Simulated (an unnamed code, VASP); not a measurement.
## Ir: VASP beside the unnamed code

INCAR

```
PREC     = Accurate       # precision mode
ENCUT    = 520            # plane-wave cutoff, eV
EDIFF    = 1E-7           # SCF threshold, eV
ISMEAR   = 0              # smearing method
SIGMA    = 0.15           # smearing width, eV
LREAL    = False          # projectors in reciprocal space
LASPH    = True           # aspherical terms in the spheres
NELM     = 100            # most SCF steps
ALGO     = Normal         # electronic algorithm
ISIF     = 2              # what is computed and relaxed
LWAVE    = False          # write WAVECAR
LCHARG   = False          # write CHGCAR
NBANDS   = 10             # bands
```

The input KPOINTS:

```
regular mesh
0
Gamma
  22 22 22
```

Contents of POSCAR:

```
Ir
1.0
    0.0000000000      1.7935462743      2.0930685021
    1.7935462743      0.0000000000      2.0930685021
    1.7935462743      1.7935462743      0.0000000000
Ir
1
Direct
    0.0000000000      0.0000000000      0.0000000000
```

Input for the unnamed code:

```yaml
crystal:
  lattice:
    - [0.0, 1.7935462743, 2.0930685021]
    - [1.7935462743, 0.0, 2.0930685021]
    - [1.7935462743, 1.7935462743, 0.0]
  atoms:
    - { symbol: Ir, position: [0.0, 0.0, 0.0] }
basis:
  ecutwfc: 420
kpoints:
  mp_grid: { grid: [22, 22, 22] }
hamiltonian:
  xc: lda
  pseudopotentials: { kind: paw, paw: { folder: soft_1 } }
scf:
  occupations: { method: gaussian, width: 0.15 }
output:
  forces: true
  stress: true
  eigenvalues: true
  write_density: true
  write_potential: true
  elf: true
  volumetric_format: npy
```

Alike in both runs: task single point; functional LDA; k mesh 22 × 22 × 22; occupations gaussian, width 0.15 eV; no spin polarisation.

|  | VASP | unnamed code |
| --- | --- | --- |
| version | VASP 6.6.1 | unnamed code |
| potentials or method | VASP PAW LDA potentials, release 64 (Ir), cutoff 520 eV | scalar-relativistic, plane waves, PAW |
| valence electrons in the cell | 9 | 17 |

|  | VASP | unnamed code | unnamed code less VASP |
| --- | --- | --- | --- |
| gap on the k mesh at the Fermi level (eV) | none | none | - |
| pressure (GPa) | 21.8 | 18.8 | -2.98 |
| traceless stress, the component that is largest in VASP (GPa) | -42.52 | -42.58 | -0.055 |

LDA's correlation is that of Perdew and Zunger in VASP and of Perdew and Wang (1992) in the unnamed code. A gap of «none» marks a metal or a gap that the smearing closes. VASP's potentials hold 9 valence electrons a cell and the unnamed code's 17, so a difference there can come from the potentials and not from the codes.

Neither program's run includes spin-orbit coupling.

Cost of the runs:

- unnamed code: 11 s of wall time on 1 thread of an Intel Xeon Platinum 8223CL (Skylake/Cascade Lake), started by `dft run input.yaml --threads 1 --pin off --max-ram 2048MiB --backend cpu --events-out ev --progress --plain --runs-dir out`.

Each time is that of a single run on a shared host, so it is rough. A run may also have computed things that aren't shown. The unnamed code was a development build.
